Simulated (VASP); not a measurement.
# GaN (F-43m) in VASP: single point with PBE

Aim: the single point of GaN with PBE.

All numbers are computed with VASP 6.6.1; they aren't measurements. Logs are shortened: lines on timing, memory, paths and dates and some standing lists are left out, and cuts for length are marked.

## 1. The cell of the first run

It takes space group F-43m (No. 216, cubic). The conventional cell has a = 4.548 Å, b = 4.548 Å, c = 4.548 Å, α = 90.00°, β = 90.00°, γ = 90.00°. Within 2.6 Å of Ga (site symmetry -43m) lie 4 N at 1.97 Å. N (site symmetry -43m) has 4 Ga at 1.97 Å within 2.6 Å.

## 2. Single point, PBE

Input file INCAR:

```
SYSTEM = GaN
PREC = Accurate
ENCUT = 600
EDIFF = 1E-6
ISMEAR = 0
SIGMA = 0.01
LREAL = .FALSE.
LASPH = .TRUE.
NELM = 120
ALGO = Normal
ISIF = 2
LWAVE = .FALSE.
LCHARG = .FALSE.
GGA = PE
NBANDS = 86
GGA_COMPAT = .FALSE.
```

Input file KPOINTS:

```
regular mesh
0
G
  3 3 3
  0 0 0
```

Input file POSCAR:

```
GaN
1.0
    0.0000000000      4.5484769922     -4.5484769922
    4.5484769922      4.5484769922      0.0000000000
    4.5484769922      0.0000000000     -4.5484769922
Ga N
8 8
Direct
    0.5000000000      0.5000000000      0.0000000000
    0.5000000000      0.0000000000      0.0000000000
    1.0000000000      0.5000000000      0.0000000000
    1.0000000000      0.0000000000      0.0000000000
    0.5000000000      0.5000000000      0.5000000000
    0.5000000000      0.0000000000      0.5000000000
    1.0000000000      0.5000000000      0.5000000000
    1.0000000000      0.0000000000      0.5000000000
    0.3750000000      0.3750000000      0.3750000000
    0.3750000000      0.8750000000      0.3750000000
    0.8750000000      0.3750000000      0.3750000000
    0.8750000000      0.8750000000      0.3750000000
    0.3750000000      0.3750000000      0.8750000000
    0.3750000000      0.8750000000      0.8750000000
    0.8750000000      0.3750000000      0.8750000000
    0.8750000000      0.8750000000      0.8750000000
```

Potentials or basis: VASP PAW PBE potentials, release 64 (Ga_d, N).

Started as:

```
> cat potpaw_PBE.64/Ga_d/POTCAR potpaw_PBE.64/N/POTCAR > POTCAR
> mpirun -np 1 vasp_std > vasp.out
```

OUTCAR:

```text
SYSTEM = GaN
   PREC = Accurate
   ENCUT = 600
   EDIFF = 1E-6
   ISMEAR = 0
   LREAL = .FALSE.
   LASPH = .TRUE.
   NELM = 120
   ISIF = 2
   GGA = PE

 ion  position               nearest neighbor table
   1  0.500  0.500  0.000-   9 1.97  15 1.97  14 1.97  13 1.97
   2  0.500  0.000  0.000-  10 1.97  16 1.97  13 1.97  14 1.97
   3  0.000  0.500  0.000-  11 1.97  13 1.97  16 1.97  15 1.97
   4  0.000  0.000  0.000-  12 1.97  14 1.97  15 1.97  16 1.97
   5  0.500  0.500  0.500-  11 1.97  13 1.97  10 1.97   9 1.97
   6  0.500  0.000  0.500-  12 1.97  14 1.97   9 1.97  10 1.97
[... 8 lines left out ...]
  15  0.875  0.375  0.875-   1 1.97   7 1.97   4 1.97   3 1.97
  16  0.875  0.875  0.875-   2 1.97   8 1.97   3 1.97   4 1.97

  LATTYP: Found a face centered cubic cell.
 ALAT       =     9.0969539844

  Lattice vectors:

 A1 = (   0.0000000000,   4.5484769922,  -4.5484769922)
 A2 = (   4.5484769922,   4.5484769922,   0.0000000000)
 A3 = (   4.5484769922,   0.0000000000,  -4.5484769922)

Analysis of symmetry for initial positions (statically):
=====================================================================
 Subroutine PRICEL returns following result:

  LATTYP: Found a face centered cubic cell.
 ALAT       =     4.5484769922

  Lattice vectors:

 A1 = (   0.0000000000,   2.2742384961,  -2.2742384961)
 A2 = (   2.2742384961,   2.2742384961,   0.0000000000)
 A3 = (   2.2742384961,   0.0000000000,  -2.2742384961)

   8 primitive cells build up your supercell.

 Routine SETGRP: Setting up the symmetry group for a
 face centered cubic supercell.

 Subroutine GETGRP returns: Found 24 space group operations
 (whereof 24 operations were pure point group operations)
 out of a pool of 48 trial point group operations.

The static configuration has the point symmetry T_d .

Analysis of symmetry for dynamics (positions and initial velocities):
=====================================================================
 Subroutine PRICEL returns following result:

  LATTYP: Found a face centered cubic cell.
 ALAT       =     4.5484769922

  Lattice vectors:

 A1 = (   0.0000000000,   2.2742384961,  -2.2742384961)
 A2 = (   2.2742384961,   2.2742384961,   0.0000000000)
 A3 = (   2.2742384961,   0.0000000000,  -2.2742384961)

   8 primitive cells build up your supercell.

 Routine SETGRP: Setting up the symmetry group for a
 face centered cubic supercell.

 Subroutine GETGRP returns: Found 24 space group operations
 (whereof 24 operations were pure point group operations)
 out of a pool of 48 trial point group operations.

The dynamic configuration has the point symmetry T_d .

 Subroutine INISYM returns: Found 24 space group operations
 (whereof 24 operations are pure point group operations),
 and found     8 'primitive' translations

----------------------------------------------------------------------------------------

                                     Primitive cell

  volume of cell :      23.5255

  direct lattice vectors                    reciprocal lattice vectors
     0.000000000  2.274238496 -2.274238496    -0.219853811  0.219853811 -0.219853811
     2.274238496  2.274238496  0.000000000     0.219853811  0.219853811  0.219853811
     2.274238496  0.000000000 -2.274238496     0.219853811 -0.219853811 -0.219853811

  length of vectors
     3.216258925  3.216258925  3.216258925     0.380797971  0.380797971  0.380797971

  position of ions in fractional coordinates (direct lattice)
     0.000000000  0.000000000  0.000000000
     0.750000000  0.750000000  0.750000000

  ion indices of the primitive-cell ions
   primitive index   ion index
                 1           1
                 2          13

----------------------------------------------------------------------------------------

 KPOINTS: regular mesh

Automatic generation of k-mesh.
 Grid dimensions read from file:
 generate k-points for:    3    3    3

 Generating k-lattice:

  Cartesian coordinates                     Fractional coordinates (reciprocal lattice)
    -0.036642302  0.036642302 -0.036642302     0.333333333  0.000000000  0.000000000
     0.036642302  0.036642302  0.036642302     0.000000000  0.333333333  0.000000000
     0.036642302 -0.036642302 -0.036642302     0.000000000  0.000000000  0.333333333

  Length of vectors
     0.063466328  0.063466328  0.063466328

  Shift w.r.t. Gamma in fractional coordinates (k-lattice)
     0.000000000  0.000000000  0.000000000

 Subroutine IBZKPT returns following result:
 ===========================================

 Found      4 irreducible k-points:

 Following reciprocal coordinates:
            Coordinates               Weight
  0.000000  0.000000  0.000000      1.000000
  0.333333  0.000000  0.000000      8.000000
  0.333333  0.333333  0.000000      6.000000
 -0.333333  0.333333  0.000000     12.000000
   k-points           NKPTS =      4   k-points in BZ     NKDIM =      4   number of bands    NBANDS=     86
   number of dos      NEDOS =    301   number of ions     NIONS =     16
   total plane-waves  NPLWV = 157464
   dimension x,y,z NGX =    54 NGY =   54 NGZ =   54
   dimension x,y,z NGXF=   108 NGYF=  108 NGZF=  108
   ions per type =               8   8
   NGX,Y,Z   is equivalent  to a cutoff of  13.96, 13.96, 13.96 a.u.
   NGXF,Y,Z  is equivalent  to a cutoff of  27.91, 27.91, 27.91 a.u.
 SYSTEM =  GaN
   PREC   = accura    normal or accurate (medium, high low for compatibility)
   ISTART =      0    job   : 0-new  1-cont  2-samecut
   ICHARG =      2    charge: 1-file 2-atom 10-const
   ISPIN  =      1    spin polarized calculation?
   LNONCOLLINEAR =      F non collinear calculations
   LSORBIT =      F    spin-orbit coupling
   LASPH  =      T    aspherical Exc in radial PAW
   ENCUT  =  600.0 eV  44.10 Ry    6.64 a.u.  12.85 12.85 12.85*2*pi/ulx,y,z
   NELM   =    120;   NELMIN=  2; NELMDL= -5     # of ELM steps
   EDIFF  = 0.1E-05   stopping-criterion for ELM
   LREAL  =      F    real-space projection
[... 7 lines left out ...]
   TEBEG  =    0.0;   TEEND  =   0.0 temperature during run
   PSTRESS=    0.0 pullay stress
   NELECT =     144.0000    total number of electrons
   NUPDOWN=      -1.0000    fix difference up-down
   EMIN   =  10.00;   EMAX   =-10.00  energy-range for DOS
   EFERMI =   0.00;   METHOD = LEGACY
   ISMEAR =     0;   SIGMA  =   0.01  broadening in eV -4-tet -1-fermi 0-gaus
   EFERMI_NEDOS =   21; number of points for ismear=-14 and -15
   IALGO  =     38    algorithm
   IMIX   =      4    mixing-type and parameters
     AMIX     =   0.40;   BMIX     =  1.00
     AMIX_MAG =   1.60;   BMIX_MAG =  1.00
  volume/ion in A,a.u.               =      11.76        79.38
  Fermi-wavevector in a.u.,A,eV,Ry     =   1.497337  2.829557 30.504523  2.242019
  Thomas-Fermi vector in A             =   2.609238
   LORBIT       =      0    0 simple, 1 ext, 2 COOP (PROOUT), +10 PAW based schemes
   GGA     = PE    functional components
   LHFCALC =     F    Hartree Fock is set to
   AEXX    =    0.0000 exact exchange contribution
   IVDW    =     0    specifies the selected vdW correction
   LEPSILON=     F    determine dielectric tensor
   LRPA    =     F    only Hartree local field effects (RPA)
 non-spin polarized calculation
 Gauss-broadening in eV      SIGMA  =   0.01
  energy-cutoff  :      600.00
  volume of cell :      188.20
 maximum number of plane-waves:      6295
 NGX is ok and might be reduce to    54
   NGX = 25   NGY = 25   NGZ = 25

 number of electron     144.0000047 magnetization

 Free energy of the ion-electron system (eV)
  ---------------------------------------------------
  ext. energy  EPLUGINS =         0.00000000
  ---------------------------------------------------
  free energy    TOTEN  =       -97.20350179 eV

  energy without entropy =      -97.20350179  energy(sigma->0) =      -97.20350179

 E-fermi :   5.0403     XC(G=0): -11.5195

 val. band max:        4.9919529567   @ k =   0.0000   0.0000   0.0000
 cond. band min:       6.5369784491   @ k =   0.0000   0.0000   0.0000
 fundamental gap:      1.5450254924
 Fermi energy:         5.0403100160

 k-point     1 :       0.0000    0.0000    0.0000
  band No.  band energies     occupation
      1     -10.7128      2.00000
      2      -9.8967      2.00000
      3      -9.8967      2.00000
      4      -9.8967      2.00000
      5      -9.8967      2.00000
      6      -9.7495      2.00000
[... 76 lines left out ...]
     83      11.4851      0.00000
     84      13.5788      0.00000

 k-point     2 :       0.3333    0.0000    0.0000
  band No.  band energies     occupation
      1     -10.4474      2.00000
      2     -10.0251      2.00000
      3      -9.8467      2.00000
      4      -9.8467      2.00000
      5      -9.8467      2.00000
      6      -9.7726      2.00000
[... 76 lines left out ...]
     83      12.2044      0.00000
     84      12.4823      0.00000

 k-point     3 :       0.3333    0.3333    0.0000
  band No.  band energies     occupation
      1     -10.3638      2.00000
      2      -9.8811      2.00000
      3      -9.8811      2.00000
      4      -9.8811      2.00000
      5      -9.8811      2.00000
      6      -9.8669      2.00000
[... 76 lines left out ...]
     83      12.6411      0.00000
     84      12.6412      0.00000

 k-point     4 :      -0.3333    0.3333    0.0000
  band No.  band energies     occupation
      1     -10.1402      2.00000
      2     -10.0158      2.00000
      3     -10.0158      2.00000
      4      -9.8345      2.00000
      5      -9.8345      2.00000
      6      -9.7753      2.00000
[... 76 lines left out ...]
     83      12.3931      0.00000
     84      12.3963      0.00000
 [bands above 84 left out]

------------------------ aborting loop because EDIFF is reached ----------------------------------------

  FORCE on cell =-STRESS in cart. coord.  units (eV):
  Direction    XX          YY          ZZ          XY          YZ          ZX
  --------------------------------------------------------------------------------------
  -------------------------------------------------------------------------------------
  Total       -0.1750478     -0.1750478     -0.1750478     -0.0000000      0.0000000     -0.0000000
  in kB       -1.4901817     -1.4901817     -1.4901817     -0.0000000      0.0000000     -0.0000000
  external PRESSURE =      -1.4901817 kB  Pullay stress =       0.0000000 kB

 VOLUME and BASIS-vectors are now :
 -----------------------------------------------------------------------------
  energy-cutoff  :      600.00
  volume of cell :      188.20
      direct lattice vectors                 reciprocal lattice vectors
     0.000000000  4.548476992 -4.548476992    -0.109926905  0.109926905 -0.109926905
     4.548476992  4.548476992  0.000000000     0.109926905  0.109926905  0.109926905
     4.548476992  0.000000000 -4.548476992     0.109926905 -0.109926905 -0.109926905

 POSITION                                       TOTAL-FORCE (eV/Angst)
 -----------------------------------------------------------------------------------
      2.27424      4.54848     -2.27424        -0.000000     -0.000000      0.000000
      0.00000      2.27424     -2.27424        -0.000000     -0.000000      0.000000
      2.27424      2.27424      0.00000        -0.000000     -0.000000      0.000000
      0.00000      0.00000      0.00000        -0.000000     -0.000000      0.000000
      4.54848      4.54848     -4.54848        -0.000000     -0.000000      0.000000
      2.27424      2.27424     -4.54848        -0.000000     -0.000000      0.000000
[... 8 lines left out ...]
      5.68560      5.68560     -7.95983         0.000000      0.000000     -0.000000
      7.95983      7.95983     -7.95983         0.000000      0.000000     -0.000000
 -----------------------------------------------------------------------------------
    total drift:                                0.000006      0.000004     -0.000006

  FREE ENERGIE OF THE ION-ELECTRON SYSTEM (eV)
  ---------------------------------------------------
  free  energy   TOTEN  =       -97.2035017860 eV

  energy  without entropy=      -97.2035017860  energy(sigma->0) =      -97.20350179
```

Run time: 2.1 min. Hardware: 1 thread of Intel Xeon 8481C, shared host; peak memory 0.4 GiB.

Results:

```
Free energy            : -97.2035 eV
Pressure               : -0.1 GPa
Band gap on the k mesh : 1.54 eV
```
